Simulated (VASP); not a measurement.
# Mg in VASP: single point with PBE

Aim: the single point of Mg with PBE.

Program: VASP 6.6.1. These are calculated values, not measurements. Logs are shortened: lines on timing, memory, paths and dates and some standing lists are left out, and cuts for length are marked.

## Step 1: The cell of the first run

The cell holds a sublattice, 4 atoms: a = 4.344 Å, b = 6.074 Å, c = 8.231 Å, α = 90.00°, β = 90.00°, γ = 110.95°.

## Step 2: Single point, PBE

The input, INCAR:

```
  ALGO = Normal
  EDIFF = 1E-6
  ENCUT = 520
  GGA = PE
  GGA_COMPAT = False
  ISIF = 2
  ISMEAR = 0
  LASPH = True
  LCHARG = False
  LREAL = False
  LWAVE = False
  NBANDS = 12
  NELM = 120
  PREC = Accurate
  SIGMA = 0.1
```

The input, KPOINTS:

```
k-points
0
Gamma
  8 8 4
```

The input, POSCAR:

```
Mg
1.0
   -4.3440017400      0.0000000000      0.0000000000
    2.1720008700     -5.6722537600      0.0000000000
    0.0000000000      0.0000000000      8.2313904500
Mg
4
Direct
    0.6677111700      0.3354223400      0.9396622500
    0.3322888300      0.6645776600      0.0603377500
    0.6677111700      0.3354223400      0.5603377500
    0.3322888300      0.6645776600      0.4396622500
```

Potentials or basis: VASP PAW PBE potentials, release 64 (Mg).

Launch:

```bash
> cat potpaw_PBE.64/Mg/POTCAR > POTCAR
> mpirun -np 1 vasp_std > vasp.out
```

OUTCAR:

```text
EDIFF = 1E-6
   ENCUT = 520
   GGA = PE
   ISIF = 2
   ISMEAR = 0
   LASPH = True
   LREAL = False
   NELM = 120
   PREC = Accurate

 ion  position               nearest neighbor table
   1  0.668  0.335  0.940-   2 3.03   2 3.03   3 3.12
   2  0.332  0.665  0.060-   1 3.03   1 3.03   4 3.12
   3  0.668  0.335  0.560-   4 3.03   4 3.03   1 3.12
   4  0.332  0.665  0.440-   3 3.03   3 3.03   2 3.12

  LATTYP: Found a base centered orthorhombic cell.
 ALAT       =     4.3440017400
 B/A-ratio  =     2.6115338342
 C/A-ratio  =     1.8948865453

  Lattice vectors:

 A1 = (  -2.1720008700,   5.6722537600,   0.0000000000)
 A2 = (  -2.1720008700,  -5.6722537600,   0.0000000000)
 A3 = (   0.0000000000,   0.0000000000,   8.2313904500)

Analysis of symmetry for initial positions (statically):
=====================================================================
 Subroutine PRICEL returns:
 Original cell was already a primitive cell.

 Routine SETGRP: Setting up the symmetry group for a
 base centered orthorhombic supercell.

 Subroutine GETGRP returns: Found  8 space group operations
 (whereof  4 operations were pure point group operations)
 out of a pool of  8 trial point group operations.

The static configuration has the point symmetry C_2h.
 The point group associated with its full space group is D_2h.

Analysis of symmetry for dynamics (positions and initial velocities):
=====================================================================
 Subroutine PRICEL returns:
 Original cell was already a primitive cell.

 Routine SETGRP: Setting up the symmetry group for a
 base centered orthorhombic supercell.

 Subroutine GETGRP returns: Found  8 space group operations
 (whereof  4 operations were pure point group operations)
 out of a pool of  8 trial point group operations.

The dynamic configuration has the point symmetry C_2h.
 The point group associated with its full space group is D_2h.

 Subroutine INISYM returns: Found  8 space group operations
 (whereof  4 operations are pure point group operations),
 and found     1 'primitive' translations

----------------------------------------------------------------------------------------

                                     Primitive cell

  volume of cell :     202.8238

  direct lattice vectors                    reciprocal lattice vectors
    -4.344001740  0.000000000  0.000000000    -0.230202486 -0.088148384  0.000000000
     2.172000870 -5.672253760  0.000000000     0.000000000 -0.176296767  0.000000000
     0.000000000  0.000000000  8.231390450     0.000000000  0.000000000  0.121486158

  length of vectors
     4.344001740  6.073882654  8.231390450     0.246502175  0.176296767  0.121486158

  position of ions in fractional coordinates (direct lattice)
     0.667711170  0.335422340  0.939662250
     0.332288830  0.664577660  0.060337750
     0.667711170  0.335422340  0.560337750
     0.332288830  0.664577660  0.439662250

  ion indices of the primitive-cell ions
   primitive index   ion index
                 1           1
                 2           2
                 3           3
                 4           4

----------------------------------------------------------------------------------------

 KPOINTS: k-points

Automatic generation of k-mesh.
 Grid dimensions read from file:
 generate k-points for:    8    8    4

 Generating k-lattice:

  Cartesian coordinates                     Fractional coordinates (reciprocal lattice)
    -0.028775311 -0.011018548  0.000000000     0.125000000 -0.000000000  0.000000000
     0.000000000 -0.022037096  0.000000000     0.000000000  0.125000000  0.000000000
     0.000000000  0.000000000  0.030371539     0.000000000  0.000000000  0.250000000

  Length of vectors
     0.030812772  0.022037096  0.030371539

  Shift w.r.t. Gamma in fractional coordinates (k-lattice)
     0.000000000  0.000000000  0.000000000

 Subroutine IBZKPT returns following result:
 ===========================================

 Found     63 irreducible k-points:

 Following reciprocal coordinates:
            Coordinates               Weight
  0.000000  0.000000  0.000000      1.000000
  0.125000 -0.000000  0.000000      4.000000
  0.250000 -0.000000  0.000000      4.000000
  0.375000 -0.000000  0.000000      4.000000
  0.500000 -0.000000  0.000000      2.000000
  0.000000  0.125000  0.000000      2.000000
[... 16 lines left out ...]
  0.125000 -0.000000  0.250000      8.000000
  0.250000 -0.000000  0.250000      8.000000
 [... further k-points ...]
   k-points           NKPTS =     63   k-points in BZ     NKDIM =     63   number of bands    NBANDS=     12
   number of dos      NEDOS =    301   number of ions     NIONS =      4
   total plane-waves  NPLWV =  98304
   dimension x,y,z NGX =    32 NGY =   48 NGZ =   64
   dimension x,y,z NGXF=    64 NGYF=   96 NGZF=  128
   ions per type =               4
   NGX,Y,Z   is equivalent  to a cutoff of  12.25, 13.14, 12.93 a.u.
   NGXF,Y,Z  is equivalent  to a cutoff of  24.49, 26.28, 25.85 a.u.
 SYSTEM =  unknown system
   PREC   = accura    normal or accurate (medium, high low for compatibility)
   ISTART =      0    job   : 0-new  1-cont  2-samecut
   ICHARG =      2    charge: 1-file 2-atom 10-const
   ISPIN  =      1    spin polarized calculation?
   LNONCOLLINEAR =      F non collinear calculations
   LSORBIT =      F    spin-orbit coupling
   LASPH  =      T    aspherical Exc in radial PAW
   ENCUT  =  520.0 eV  38.22 Ry    6.18 a.u.   8.08 11.29 15.30*2*pi/ulx,y,z
   NELM   =    120;   NELMIN=  2; NELMDL= -5     # of ELM steps
   EDIFF  = 0.1E-05   stopping-criterion for ELM
   LREAL  =      F    real-space projection
   EDIFFG = 0.1E-04   stopping-criterion for IOM
   NSW    =      0    number of steps for IOM
   IBRION =     -1    ionic relax: 0-MD 1-quasi-New 2-CG
   NFREE  =      0    steps in history (QN), initial steepest desc. (CG)
   ISIF   =      2    stress and relaxation
   ISYM   =      2    0-nonsym 1-usesym 2-fastsym
   POTIM  = 0.5000    time-step for ionic-motion
   TEBEG  =    0.0;   TEEND  =   0.0 temperature during run
   PSTRESS=    0.0 pullay stress
   NELECT =       8.0000    total number of electrons
   NUPDOWN=      -1.0000    fix difference up-down
   EMIN   =  10.00;   EMAX   =-10.00  energy-range for DOS
   EFERMI =   0.00;   METHOD = LEGACY
   ISMEAR =     0;   SIGMA  =   0.10  broadening in eV -4-tet -1-fermi 0-gaus
   EFERMI_NEDOS =   21; number of points for ismear=-14 and -15
   IALGO  =     38    algorithm
   IMIX   =      4    mixing-type and parameters
     AMIX     =   0.40;   BMIX     =  1.00
     AMIX_MAG =   1.60;   BMIX_MAG =  1.00
  volume/ion in A,a.u.               =      50.71       342.18
  Fermi-wavevector in a.u.,A,eV,Ry     =   0.557269  1.053087  4.225278  0.310549
  Thomas-Fermi vector in A             =   1.591793
   LORBIT       =      0    0 simple, 1 ext, 2 COOP (PROOUT), +10 PAW based schemes
   GGA     = PE    functional components
   LHFCALC =     F    Hartree Fock is set to
   AEXX    =    0.0000 exact exchange contribution
   IVDW    =     0    specifies the selected vdW correction
   LEPSILON=     F    determine dielectric tensor
   LRPA    =     F    only Hartree local field effects (RPA)
 non-spin polarized calculation
 Gauss-broadening in eV      SIGMA  =   0.10
  energy-cutoff  :      520.00
  volume of cell :      202.82
 maximum number of plane-waves:      5482
   NGX = 17   NGY = 23   NGZ = 31

 number of electron       8.0000000 magnetization

 Free energy of the ion-electron system (eV)
  ---------------------------------------------------
  ext. energy  EPLUGINS =         0.00000000
  ---------------------------------------------------
  free energy    TOTEN  =        -2.58042400 eV

  energy without entropy =       -2.56323790  energy(sigma->0) =       -2.57183095

 E-fermi :  -0.4943     XC(G=0):  -6.0459

 val. band max:       -0.5004272875   @ k =   0.5000   0.2500   0.2500
 cond. band min:      -0.4911275385   @ k =  -0.3750   0.1250   0.2500
 fundamental gap:      0.0092997490
 Fermi energy:        -0.4942625253

 k-point     1 :       0.0000    0.0000    0.0000
  band No.  band energies     occupation
      1      -4.9757      2.00000
      2      -3.4158      2.00000
      3      -2.2398      2.00000
      4       0.1321      0.00000
      5       0.3356      0.00000
      6       1.5376      0.00000
      7       1.6152      0.00000
      8       1.9130      0.00000
      9       2.5709      0.00000
     10       3.3868      0.00000
     11       3.7088      0.00000
     12       3.8176      0.00000

 k-point     2 :       0.1250   -0.0000    0.0000
  band No.  band energies     occupation
      1      -4.8432      2.00000
      2      -3.2815      2.00000
      3      -2.1444      2.00000
      4      -0.1259      0.00000
      5       0.7939      0.00000
      6       1.1660      0.00000
      7       1.4181      0.00000
      8       1.8874      0.00000
      9       2.2002      0.00000
     10       2.7023      0.00000
     11       3.4237      0.00000
     12       3.7185      0.00000

 k-point     3 :       0.2500   -0.0000    0.0000
  band No.  band energies     occupation
      1      -4.4493      2.00000
      2      -2.8812      2.00000
      3      -1.9092      2.00000
      4      -0.2833      0.00285
      5       0.0684      0.00000
      6       0.8893      0.00000
      7       1.1386      0.00000
      8       1.3653      0.00000
      9       1.9762      0.00000
     10       2.5434      0.00000
     11       2.8663      0.00000
     12       3.6887      0.00000

 k-point     4 :       0.3750   -0.0000    0.0000
  band No.  band energies     occupation
      1      -3.8090      2.00000
      2      -2.2240      2.00000
      3      -2.0120      2.00000
      4      -0.7887      1.99997
      5      -0.1687      0.00000
      6      -0.0707      0.00000
      7       0.6696      0.00000
      8       1.1344      0.00000
      9       1.7100      0.00000
     10       2.6262      0.00000
     11       2.7232      0.00000
     12       3.6044      0.00000

 k-point     5 :       0.5000   -0.0000    0.0000
  band No.  band energies     occupation
      1      -3.1041      2.00000
      2      -2.7465      2.00000
      3      -1.4489      2.00000
      4      -1.1611      2.00000
      5      -0.4595      0.62251
      6      -0.3425      0.03181
      7       0.5562      0.00000
      8       1.2049      0.00000
      9       1.2520      0.00000
     10       2.4371      0.00000
     11       2.9044      0.00000
     12       3.2468      0.00000
[... 228 lines left out ...]
      1      -4.5042      2.00000
      2      -2.9560      2.00000
      3      -2.8932      2.00000
      4      -1.1162      2.00000
      5      -1.0107      2.00000
      6       0.1367      0.00000
      7       2.2494      0.00000
      8       3.4299      0.00000
      9       3.5635      0.00000
     10       3.9847      0.00000
     11       4.2267      0.00000
     12       5.1532      0.00000

 k-point    22 :       0.0000    0.0000    0.2500
  band No.  band energies     occupation
      1      -4.8478      2.00000
      2      -3.8867      2.00000
      3      -1.5652      2.00000
      4       0.1907      0.00000
      5       0.4967      0.00000
      6       0.8398      0.00000
      7       1.2075      0.00000
      8       1.9238      0.00000
      9       2.6759      0.00000
     10       3.4137      0.00000
     11       3.6221      0.00000
     12       3.8898      0.00000

 k-point    23 :       0.1250   -0.0000    0.2500
  band No.  band energies     occupation
      1      -4.7156      2.00000
      2      -3.7554      2.00000
      3      -1.4819      2.00000
      4       0.0138      0.00000
      5       0.5130      0.00000
      6       1.0694      0.00000
      7       1.4200      0.00000
      8       1.5375      0.00000
      9       2.1317      0.00000
     10       2.3870      0.00000
     11       3.5188      0.00000
     12       3.7829      0.00000

 k-point    24 :       0.2500   -0.0000    0.2500
  band No.  band energies     occupation
      1      -4.3225      2.00000
      2      -3.3665      2.00000
      3      -1.3098      2.00000
      4      -0.0703      0.00000
      5       0.1818      0.00000
      6       0.2986      0.00000
      7       1.0169      0.00000
      8       1.4758      0.00000
      9       1.8891      0.00000
     10       2.6373      0.00000
     11       2.7981      0.00000
     12       3.4501      0.00000

 [... further k-points ...]
[... 5 lines left out ...]
  --------------------------------------------------------------------------------------
  -------------------------------------------------------------------------------------
  Total       -2.2119390     -2.0765924     -1.5706784      0.0000000      0.0000000      0.0000000
  in kB      -17.4728957    -16.4037445    -12.4073494      0.0000000      0.0000000      0.0000000
  external PRESSURE =     -15.4279965 kB  Pullay stress =       0.0000000 kB

 VOLUME and BASIS-vectors are now :
 -----------------------------------------------------------------------------
  energy-cutoff  :      520.00
  volume of cell :      202.82
      direct lattice vectors                 reciprocal lattice vectors
    -4.344001740  0.000000000  0.000000000    -0.230202486 -0.088148384  0.000000000
     2.172000870 -5.672253760  0.000000000     0.000000000 -0.176296767  0.000000000
     0.000000000  0.000000000  8.231390450     0.000000000  0.000000000  0.121486158

 POSITION                                       TOTAL-FORCE (eV/Angst)
 -----------------------------------------------------------------------------------
     -2.17200     -1.90260      7.73473         0.000000      0.364817     -0.039915
     -0.00000     -3.76965      0.49666        -0.000000     -0.364817      0.039915
     -2.17200     -1.90260      4.61236         0.000000      0.364817      0.039915
     -0.00000     -3.76965      3.61903        -0.000000     -0.364817     -0.039915
 -----------------------------------------------------------------------------------
    total drift:                               -0.000000      0.000000      0.000000

  FREE ENERGIE OF THE ION-ELECTRON SYSTEM (eV)
  ---------------------------------------------------
  free  energy   TOTEN  =        -2.5804240010 eV

  energy  without entropy=       -2.5632379017  energy(sigma->0) =       -2.57183095
```

It took 2.3 min on 1 thread of Intel Xeon Platinum 8259CL at 2.50GHz (Skylake/Cascade Lake), shared host; peak memory 0.35 GiB.

What came out:

| Property | Result |
| --- | --- |
| Free energy | -2.5804 eV |
| Pressure | -1.5 GPa |
| Largest force | 0.367 eV/Å |
| Band gap on the k mesh | zero (bands 4 and 5 overlap by 1.20 eV) |

Forces on the atoms (eV/Å):
```
Mg   0.000  0.365 -0.040
Mg   0.000 -0.365  0.040
Mg   0.000  0.365  0.040
Mg   0.000 -0.365 -0.040
```
